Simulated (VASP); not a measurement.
# Si30P (a cell with a defect) in VASP: single point with LDA

Aim: the single point of Si30P (a cell with a defect) with LDA.

Program: VASP 6.6.1. These are calculated values, not measurements. Logs are shortened: lines on timing, memory, paths and dates and some standing lists are left out, and cuts for length are marked.

### 1 The cell of the first run

The cell holds a defect, 31 atoms: a = 9.474 Å, b = 9.474 Å, c = 9.474 Å, α = 109.47°, β = 109.47°, γ = 109.47°.

### 2 Single point, LDA

Contents of INCAR:

```
PREC = Accurate ; ENCUT = 400
EDIFF = 1E-6 ; ISMEAR = -1
SIGMA = 0.01 ; LREAL = Auto
LASPH = T ; NELM = 120
ALGO = Normal ; ISIF = 2
LWAVE = F ; LCHARG = F
NELECT = 126.0 ; NBANDS = 84
GGA_COMPAT = F
```

Contents of KPOINTS:

```
Automatic mesh
0
Gamma
  1 1 1
  0.25 0.25 0.25
```

Contents of POSCAR:

```
Si30P
1.0
   -5.4697269700      5.4697269700      5.4697269700
    5.4697269700     -5.4697269700      5.4697269700
    5.4697269700      5.4697269700     -5.4697269700
Si P
30 1
Direct
    0.0048871700      0.0114362000      0.2563835200
    0.0000188300      0.2509495600      0.0031271400
    0.0105055100      0.5012327200      0.7397477400
   -0.0013118800      0.7444521300      0.4971767200
    0.2367720000     -0.0070577600     -0.0074906900
    0.2528847400      0.2542669900      0.7519268500
    0.2503610200      0.7478791900      0.2523236300
    0.4953370000     -0.0048803200      0.7455888500
    0.4978730200      0.2672554600      0.4988442300
    0.5022837000      0.4957098200      0.2592140100
    0.5037275000      0.7527260500      0.0088491300
    0.7486187700      0.0008182900      0.5020895000
    0.7461281700      0.2469525800      0.2434505900
    0.7534486600      0.5014065600     -0.0041184600
    0.7174616400      0.7345148400      0.7426659200
    0.0025031300      0.0021227900      0.5021234000
    0.0055488700      0.2641572800      0.2590089300
    0.0046090800      0.5000401800     -0.0078360600
   -0.0214735100      0.7394223200      0.7398078700
    0.2511879100      0.0052075600      0.2526946500
    0.2523786700      0.2529435600      0.0032933700
    0.2747266400      0.5091929000      0.7427798100
    0.2496372800      0.7320789700      0.4985694300
    0.4914356300     -0.0048896400     -0.0041623300
    0.4991163100      0.2510369600      0.7455231600
    0.5005244900      0.7456471100      0.2562426300
    0.7478838700     -0.0016772800      0.7518123000
    0.7474523400      0.2536020900      0.4973330400
    0.7458967900      0.4973327100      0.2433842500
    0.7545986900      0.7570199600      0.0086728600
    0.4018694100      0.5294207900      0.5558274800
```

Potentials or basis: VASP PAW LDA potentials, release 64 (Si, P).

Launch:

```console
$ cat potpaw_LDA.64/Si/POTCAR potpaw_LDA.64/P/POTCAR > POTCAR
$ mpirun -np 1 vasp_std > vasp.out
```

OUTCAR:

```text
PREC = Accurate
   ENCUT = 400
   EDIFF = 1E-6
   ISMEAR = -1
   LREAL = Auto
   LASPH = T
   NELM = 120
   ISIF = 2
   NELECT = 126.0

 ion  position               nearest neighbor table
   1  0.005  0.011  0.256-  20 2.37  16 2.37  30 2.38  17 2.38
   2  0.000  0.251  0.003-  17 2.37  18 2.38  21 2.38  27 2.39
   3  0.011  0.501  0.740-  19 2.37  28 2.38  18 2.41  22 2.47
   4  0.999  0.744  0.497-  29 2.38  19 2.38  16 2.41  23 2.41
   5  0.237  0.993  0.993-  21 2.38  20 2.38  24 2.40  19 2.41
   6  0.253  0.254  0.752-  25 2.36  16 2.38  21 2.39  22 2.39
   7  0.250  0.748  0.252-  26 2.37  18 2.38  23 2.39  20 2.43
   8  0.495  0.995  0.746-  27 2.36  24 2.38  23 2.39  25 2.41
   9  0.498  0.267  0.499-  20 2.39  25 2.39  28 2.42  31 2.87
  10  0.502  0.496  0.259-  29 2.36  21 2.37  26 2.38
  11  0.504  0.753  0.009-  22 2.35  30 2.36  26 2.38  24 2.38
  12  0.749  0.001  0.502-  26 2.37  27 2.38  16 2.40  28 2.41
  13  0.746  0.247  0.243-  17 2.36  29 2.37  28 2.38  24 2.38
  14  0.753  0.501  0.996-  30 2.38  29 2.38  25 2.38  18 2.40
  15  0.717  0.735  0.743-  30 2.35  27 2.39  19 2.47  31 2.48
  16  0.003  0.002  0.502-   1 2.37   6 2.38  12 2.40   4 2.41
  17  0.006  0.264  0.259-  13 2.36   2 2.37   1 2.38
  18  0.005  0.500  0.992-   2 2.38   7 2.38  14 2.40   3 2.41
  19  0.979  0.739  0.740-   3 2.37   4 2.38   5 2.41  15 2.47
  20  0.251  0.005  0.253-   1 2.37   5 2.38   9 2.39   7 2.43
  21  0.252  0.253  0.003-  10 2.37   5 2.38   2 2.38   6 2.39
  22  0.275  0.509  0.743-  11 2.35   6 2.39   3 2.47  31 2.47
  23  0.250  0.732  0.499-   7 2.39   8 2.39   4 2.41  31 2.84
  24  0.491  0.995  0.996-  11 2.38  13 2.38   8 2.38   5 2.40
  25  0.499  0.251  0.746-   6 2.36  14 2.38   9 2.39   8 2.41
  26  0.501  0.746  0.256-   7 2.37  12 2.37  11 2.38  10 2.38
  27  0.748  0.998  0.752-   8 2.36  12 2.38  15 2.39   2 2.39
  28  0.747  0.254  0.497-  13 2.38   3 2.38  12 2.41   9 2.42
  29  0.746  0.497  0.243-  10 2.36  13 2.37   4 2.38  14 2.38
  30  0.755  0.757  0.009-  15 2.35  11 2.36   1 2.38  14 2.38
  31  0.402  0.529  0.556-  22 2.47  15 2.48  23 2.84   9 2.87

  LATTYP: Found a body centered cubic cell.
 ALAT       =    10.9394539400

  Lattice vectors:

 A1 = (  -5.4697269700,   5.4697269700,   5.4697269700)
 A2 = (   5.4697269700,  -5.4697269700,   5.4697269700)
 A3 = (   5.4697269700,   5.4697269700,  -5.4697269700)

Analysis of symmetry for initial positions (statically):
=====================================================================
 Subroutine PRICEL returns:
 Original cell was already a primitive cell.

 Routine SETGRP: Setting up the symmetry group for a
 body centered cubic supercell.

 Subroutine GETGRP returns: Found  1 space group operations
 (whereof  1 operations were pure point group operations)
 out of a pool of 48 trial point group operations.

The static configuration has the point symmetry C_1 .

Analysis of symmetry for dynamics (positions and initial velocities):
=====================================================================
 Subroutine PRICEL returns:
 Original cell was already a primitive cell.

 Routine SETGRP: Setting up the symmetry group for a
 body centered cubic supercell.

 Subroutine GETGRP returns: Found  1 space group operations
 (whereof  1 operations were pure point group operations)
 out of a pool of 48 trial point group operations.

The dynamic configuration has the point symmetry C_1 .

 Subroutine INISYM returns: Found  1 space group operations
 (whereof  1 operations are pure point group operations),
 and found     1 'primitive' translations

----------------------------------------------------------------------------------------

                                     Primitive cell

  volume of cell :     654.5713

  direct lattice vectors                    reciprocal lattice vectors
    -5.469726970  5.469726970  5.469726970     0.000000000  0.091412241  0.091412241
     5.469726970 -5.469726970  5.469726970     0.091412241  0.000000000  0.091412241
     5.469726970  5.469726970 -5.469726970     0.091412241  0.091412241  0.000000000

  length of vectors
     9.473845016  9.473845016  9.473845016     0.129276431  0.129276431  0.129276431

  position of ions in fractional coordinates (direct lattice)
     0.004887170  0.011436200  0.256383520
     0.000018830  0.250949560  0.003127140
     0.010505510  0.501232720  0.739747740
     0.998688120  0.744452130  0.497176720
     0.236772000  0.992942240  0.992509310
     0.252884740  0.254266990  0.751926850
[... 23 lines left out ...]
     0.754598690  0.757019960  0.008672860
     0.401869410  0.529420790  0.555827480

  ion indices of the primitive-cell ions
   primitive index   ion index
                 1           1
                 2           2
                 3           3
                 4           4
                 5           5
                 6           6
[... 23 lines left out ...]
                30          30
                31          31

----------------------------------------------------------------------------------------

 KPOINTS: Automatic mesh

Automatic generation of k-mesh.
 Grid dimensions read from file:
 generate k-points for:    1    1    1

 Generating k-lattice:

  Cartesian coordinates                     Fractional coordinates (reciprocal lattice)
     0.000000000  0.091412241  0.091412241     1.000000000  0.000000000  0.000000000
     0.091412241  0.000000000  0.091412241     0.000000000  1.000000000  0.000000000
     0.091412241  0.091412241  0.000000000     0.000000000  0.000000000  1.000000000

  Length of vectors
     0.129276431  0.129276431  0.129276431

  Shift w.r.t. Gamma in fractional coordinates (k-lattice)
     0.250000000  0.250000000  0.250000000

 Subroutine IBZKPT returns following result:
 ===========================================

 Found      1 irreducible k-points:

 Following reciprocal coordinates:
            Coordinates               Weight
  0.250000  0.250000  0.250000      2.000000
   k-points           NKPTS =      1   k-points in BZ     NKDIM =      1   number of bands    NBANDS=     84
   number of dos      NEDOS =    301   number of ions     NIONS =     31
   total plane-waves  NPLWV = 262144
   dimension x,y,z NGX =    64 NGY =   64 NGZ =   64
   dimension x,y,z NGXF=   128 NGYF=  128 NGZF=  128
   ions per type =              30   1
   NGX,Y,Z   is equivalent  to a cutoff of  11.23, 11.23, 11.23 a.u.
   NGXF,Y,Z  is equivalent  to a cutoff of  22.46, 22.46, 22.46 a.u.
 SYSTEM =  unknown system
   PREC   = accura    normal or accurate (medium, high low for compatibility)
   ISTART =      0    job   : 0-new  1-cont  2-samecut
   ICHARG =      2    charge: 1-file 2-atom 10-const
   ISPIN  =      1    spin polarized calculation?
   LNONCOLLINEAR =      F non collinear calculations
   LSORBIT =      F    spin-orbit coupling
   LASPH  =      T    aspherical Exc in radial PAW
   ENCUT  =  400.0 eV  29.40 Ry    5.42 a.u.  15.45 15.45 15.45*2*pi/ulx,y,z
   NELM   =    120;   NELMIN=  2; NELMDL= -5     # of ELM steps
   EDIFF  = 0.1E-05   stopping-criterion for ELM
   LREAL  =      T    real-space projection
   EDIFFG = 0.1E-04   stopping-criterion for IOM
   NSW    =      0    number of steps for IOM
   IBRION =     -1    ionic relax: 0-MD 1-quasi-New 2-CG
   NFREE  =      0    steps in history (QN), initial steepest desc. (CG)
   ISIF   =      2    stress and relaxation
   ISYM   =      2    0-nonsym 1-usesym 2-fastsym
   POTIM  = 0.5000    time-step for ionic-motion
   TEBEG  =    0.0;   TEEND  =   0.0 temperature during run
   PSTRESS=    0.0 pullay stress
   NELECT =     126.0000    total number of electrons
   NUPDOWN=      -1.0000    fix difference up-down
   EMIN   =  10.00;   EMAX   =-10.00  energy-range for DOS
   EFERMI =   0.00;   METHOD = LEGACY
   ISMEAR =    -1;   SIGMA  =   0.01  broadening in eV -4-tet -1-fermi 0-gaus
   EFERMI_NEDOS =   21; number of points for ismear=-14 and -15
   IALGO  =     38    algorithm
   IMIX   =      4    mixing-type and parameters
     AMIX     =   0.40;   BMIX     =  1.00
     AMIX_MAG =   1.60;   BMIX_MAG =  1.00
  volume/ion in A,a.u.               =      21.12       142.49
  Fermi-wavevector in a.u.,A,eV,Ry     =   0.945249  1.786261 12.156736  0.893495
  Thomas-Fermi vector in A             =   2.073132
   LORBIT       =      0    0 simple, 1 ext, 2 COOP (PROOUT), +10 PAW based schemes
   GGA     = CA    functional components
   LHFCALC =     F    Hartree Fock is set to
   AEXX    =    0.0000 exact exchange contribution
   IVDW    =     0    specifies the selected vdW correction
   LEPSILON=     F    determine dielectric tensor
   LRPA    =     F    only Hartree local field effects (RPA)
 non-spin polarized calculation
  energy-cutoff  :      400.00
  volume of cell :      654.57
 maximum number of plane-waves:     11872
 NGX is ok and might be reduce to    64
   NGX = 31   NGY = 31   NGZ = 31

 number of electron     125.9999999 magnetization

 Free energy of the ion-electron system (eV)
  ---------------------------------------------------
  ext. energy  EPLUGINS =         0.00000000
  ---------------------------------------------------
  free energy    TOTEN  =      -172.02995249 eV

  energy without entropy =     -172.02967469  energy(sigma->0) =     -172.02981359

 E-fermi :   5.5107     XC(G=0):  -9.4561

 val. band max:        5.4401414380   @ k =   0.2500   0.2500   0.2500
 cond. band min:       5.5812461752   @ k =   0.2500   0.2500   0.2500
 fundamental gap:      0.1411047371
 Fermi energy:         5.5106938068

 k-point     1 :       0.2500    0.2500    0.2500
  band No.  band energies     occupation
      1      -5.9628      2.00000
      2      -5.6872      2.00000
      3      -5.6135      2.00000
      4      -5.5785      2.00000
      5      -4.5058      2.00000
      6      -3.8891      2.00000
[... 67 lines left out ...]
     74       6.9479      0.00000
     75       6.9745      0.00000
 [bands above 75 left out]

------------------------ aborting loop because EDIFF is reached ----------------------------------------

  FORCE on cell =-STRESS in cart. coord.  units (eV):
  Direction    XX          YY          ZZ          XY          YZ          ZX
  --------------------------------------------------------------------------------------
  -------------------------------------------------------------------------------------
  Total      -10.1263167    -10.3036311    -15.5787799      4.7358656      0.8945315     -0.7944048
  in kB      -24.7859261    -25.2199342    -38.1317809     11.5918571      2.1895219     -1.9444444
  external PRESSURE =     -29.3792137 kB  Pullay stress =       0.0000000 kB

 VOLUME and BASIS-vectors are now :
 -----------------------------------------------------------------------------
  energy-cutoff  :      400.00
  volume of cell :      654.57
      direct lattice vectors                 reciprocal lattice vectors
    -5.469726970  5.469726970  5.469726970     0.000000000  0.091412241  0.091412241
     5.469726970 -5.469726970  5.469726970     0.091412241  0.000000000  0.091412241
     5.469726970  5.469726970 -5.469726970     0.091412241  0.091412241  0.000000000

 POSITION                                       TOTAL-FORCE (eV/Angst)
 -----------------------------------------------------------------------------------
      1.43817      1.36653     -1.31306         0.002471      0.012807      0.003941
      1.38963     -1.35542      1.35562         0.013405     -0.005906     -0.004897
      6.73036      1.36207     -1.24715         0.012389     -0.010015     -0.003979
      1.32882      4.11002      6.81508         0.003003     -0.004131     -0.009067
      9.56480      1.29271      1.29745         0.000356     -0.001992     -0.000455
      4.12040      4.10527     -1.33885        -0.016055     -0.001616      0.014398
[... 23 lines left out ...]
      0.06068      0.03419      8.22070        -0.011503     -0.016328     -0.014605
      3.73790      2.34255      2.05368         0.086604      0.049981     -0.028362
 -----------------------------------------------------------------------------------
    total drift:                               -0.000161     -0.001107     -0.000827

  FREE ENERGIE OF THE ION-ELECTRON SYSTEM (eV)
  ---------------------------------------------------
  free  energy   TOTEN  =      -172.0299524907 eV

  energy  without entropy=     -172.0296746879  energy(sigma->0) =     -172.02981359
```

It took 1.7 min on 1 thread of Intel Xeon (Emerald Rapids), shared host; peak memory 0.4 GiB.

What came out:

```
Free energy   : -172.0300 eV
Largest force : 0.113 eV/Å
```

Forces on the atoms (eV/Å):
```
Si   0.002  0.013  0.004
Si   0.013 -0.006 -0.005
Si   0.012 -0.010 -0.004
Si   0.003 -0.004 -0.009
Si   0.000 -0.002  0.000
Si  -0.016 -0.002  0.014
Si  -0.011  0.010 -0.010
Si  -0.025  0.010 -0.004
Si  -0.057  0.037 -0.041
Si  -0.082 -0.044  0.064
Si  -0.034 -0.016 -0.001
Si  -0.011  0.000 -0.024
Si  -0.026  0.009  0.011
Si   0.002 -0.011  0.002
Si   0.081 -0.006 -0.016
Si  -0.002 -0.008  0.016
Si  -0.047 -0.059 -0.055
Si   0.002  0.009  0.000
Si  -0.009  0.013  0.006
Si   0.004 -0.026  0.010
Si   0.000  0.004 -0.010
Si   0.015  0.064  0.006
Si   0.024 -0.001  0.068
Si   0.015  0.004  0.002
Si   0.043 -0.007  0.005
Si   0.034  0.002  0.005
Si  -0.002 -0.002  0.009
Si  -0.009  0.000  0.006
Si   0.004 -0.006 -0.006
Si  -0.012 -0.016 -0.015
P    0.087  0.050 -0.028
```

Caveat: the k points lie up to 0.81 Å⁻¹ apart, too coarse for converged energies, forces and pressures; the cell carries a net charge on a neutralising background, which shifts energy and pressure; the cell is charged against a uniform background, so pressure and absolute levels hang on convention.
